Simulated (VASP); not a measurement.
Here is a VASP 6.6.1 calculation.

Contents of INCAR:

```
SYSTEM = Si
PREC = Accurate
ENCUT = 400
EDIFF = 1E-6
ISMEAR = -1
SIGMA = 0.05
LREAL = .FALSE.
LASPH = .TRUE.
NELM = 120
ALGO = Normal
ISIF = 2
LWAVE = .FALSE.
LCHARG = .TRUE.
GGA = PE
LELF = .TRUE.
LVHAR = .TRUE.
NBANDS = 48
GGA_COMPAT = .FALSE.
```

Contents of KPOINTS:

```
Automatic mesh
0
G
  2 2 2
  0 0 0
```

POSCAR

```
Si
1.0
    0.0000000000      5.4300000000      5.4300000000
    5.4300000000      0.0000000000      5.4300000000
    5.4300000000      5.4300000000      0.0000000000
Si
17
Direct
    0.0093566298     -0.0229822284      0.0094617864
    0.1265558011      0.1145160221      0.1267285451
    0.0127780847      0.0005440147      0.4984057090
    0.1504197974      0.1178686004      0.6154317680
   -0.0187144567      0.4836013812     -0.0185374770
    0.1069707182      0.6096267035      0.1072114180
    0.0092730203      0.5119069061      0.4746507366
    0.1265560773      0.6288476059      0.6123787293
    0.4982271639      0.0005441068      0.0129476059
    0.6152326888      0.1177676796      0.1506969613
    0.5177572744      0.0203907919      0.5180016575
    0.6437297422      0.1460174033      0.6439011971
    0.4743802026      0.5120140884      0.0094864641
    0.6122095764      0.6288578269      0.1267405157
    0.4982498158      0.5150719153      0.4984284530
    0.6152724678      0.6530903315      0.6153689687
    0.8118352670      0.3145498158      0.8123286372
```

Potentials or basis: VASP PAW PBE potentials, release 64 (Si).

Command:

```bash
$ cat potpaw_PBE.64/Si/POTCAR > POTCAR
$ mpirun -np 1 vasp_std > vasp.out
```

**Question.** What does it give for the largest force?

**Answer.** 0.007 eV/Å.

**Question.** What does it give for the pressure?

**Answer.** 4.7 GPa.

**Question.** Estimate the band gap on the k mesh.

**Answer.** 0.04 eV.

Forces in eV/Å, atoms in the order of the input:
```
Si   0.002 -0.004  0.001
Si  -0.001  0.000 -0.001
Si  -0.001  0.001  0.000
Si   0.001  0.000  0.000
Si   0.002  0.001  0.002
Si   0.002  0.005  0.002
Si   0.000  0.002 -0.006
Si   0.000 -0.001  0.002
Si   0.000  0.001 -0.001
Si   0.002 -0.001  0.000
Si  -0.004 -0.005 -0.004
Si   0.003  0.001  0.003
Si  -0.006  0.002 -0.002
Si   0.002 -0.001  0.000
Si   0.001 -0.003  0.000
Si   0.000  0.001 -0.002
Si  -0.003  0.000  0.006
```

Caveat: the k points lie up to 0.50 Å⁻¹ apart.

The PBE single point behind this (17 atoms in its input) took 70 s on one MPI rank of Intel Xeon 8481C. The host was shared with other jobs.
